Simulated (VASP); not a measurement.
Input of a VASP 6.6.1 run:

The input INCAR:

```
  PREC = Accurate
  ENCUT = 520
  EDIFF = 1E-7
  ISMEAR = 0
  SIGMA = 0.03
  LREAL = False
  LASPH = True
  NELM = 100
  ALGO = Normal
  ISIF = 2
  LWAVE = False
  LCHARG = False
  GGA = PE
  IVDW = 12
  NBANDS = 11
```

Contents of KPOINTS:

```
regular mesh
0
Gamma
  18 18 18
```

POSCAR

```
C
1.0
    0.0000000000      2.1341012763      3.3978816909
    1.2327815012      0.0000000000      3.3978816909
    1.2327815012      2.1341012763      0.0000000000
C
2
Direct
    0.1666966007      0.8333033993      0.1666966007
    0.8333033993      0.1666966007      0.8333033993
```

Potentials or basis: VASP PAW PBE potentials, release 64 (C).

Command:

```bash
$ cat potpaw_PBE.64/C/POTCAR > POTCAR
$ mpirun -np 1 vasp_std > vasp.out
```

Q: Estimate the pressure.

A: 0.5 GPa.

Q: What does it give for the dispersion energy per atom?

A: -0.154 eV.

Forces in eV/Å, atoms in the order of the input:
```
C    0.000 -0.002  0.000
C    0.000  0.002  0.000
```

Run time: the PBE+D3(BJ) single point behind this (2 atoms in its input) needed 3.3 min on one MPI rank of Intel Xeon Platinum 8259CL (Skylake/Cascade Lake). The host was shared, so the time is rough.
